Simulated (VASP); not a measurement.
A run of VASP 6.6.1 is set up as follows.

File INCAR:

```
PREC     = Accurate       # precision mode
ENCUT    = 520            # plane-wave cutoff, eV
EDIFF    = 1E-6           # SCF threshold, eV
ISMEAR   = 0              # smearing method
SIGMA    = 0.04           # smearing width, eV
LREAL    = False          # projectors in reciprocal space
LASPH    = True           # aspherical terms in the spheres
NELM     = 120            # most SCF steps
ALGO     = Normal         # electronic algorithm
ISIF     = 2              # what is computed and relaxed
LWAVE    = False          # write WAVECAR
LCHARG   = False          # write CHGCAR
LDIPOL   = True         
IDIPOL   = 3            
DIPOL    = 0.5 0.5 0.613
GGA      = PS             # functional
IVDW     = 12             # dispersion correction
NBANDS   = 26             # bands
GGA_COMPAT= False        
NELMDL   = -8
```

File KPOINTS:

```
Automatic mesh
0
Gamma
  12 12 1
```

POSCAR

```
Hf2CO2
1.0
    3.1736134472      0.0000000000      0.0000000000
   -1.5868067236      2.7484298671      0.0000000000
    0.0000000000      0.0000000000     25.9000000000
O Hf C
2 2 1
Direct
    0.3333333333      0.6666666667      0.5230487624
    0.6666666667      0.3333333333      0.7030021864
    0.6666666667      0.3333333333      0.5597465681
    0.3333333333      0.6666666667      0.6657980770
    0.0000000000      0.0000000000      0.6127853674
```

Potentials or basis: VASP PAW PBE potentials, release 64 (O, Hf_pv, C).

The run is started by

```console
$ cat potpaw_PBE.64/O/POTCAR potpaw_PBE.64/Hf_pv/POTCAR potpaw_PBE.64/C/POTCAR > POTCAR
$ mpirun -np 1 vasp_std > vasp.out
```

Question: What does it give for the dispersion energy per atom?

Answer: -0.172 eV.

Question: Predict the largest force.

Answer: 0.183 eV/Å.

Question: Predict the band gap on the k mesh.

Answer: 0.78 eV (least direct gap 1.87 eV).

Forces on the atoms (eV/Å):
```
O    0.000  0.000 -0.026
O    0.000  0.000 -0.183
Hf   0.000  0.000  0.042
Hf   0.000  0.000  0.158
C    0.000  0.000  0.009
```

Caveat: semilocal functionals underestimate gaps, and a narrow one can read as zero; the PAW data sets were made with another functional, which shifts forces and pressure a little; spin-orbit coupling is left out, which moves the levels of the heavy elements.

Run time: the PBEsol+D3(BJ) single point behind this (5 atoms in its input) took 4.4 min of wall time on one MPI rank of Intel Xeon 8481C. The host was shared with other jobs.
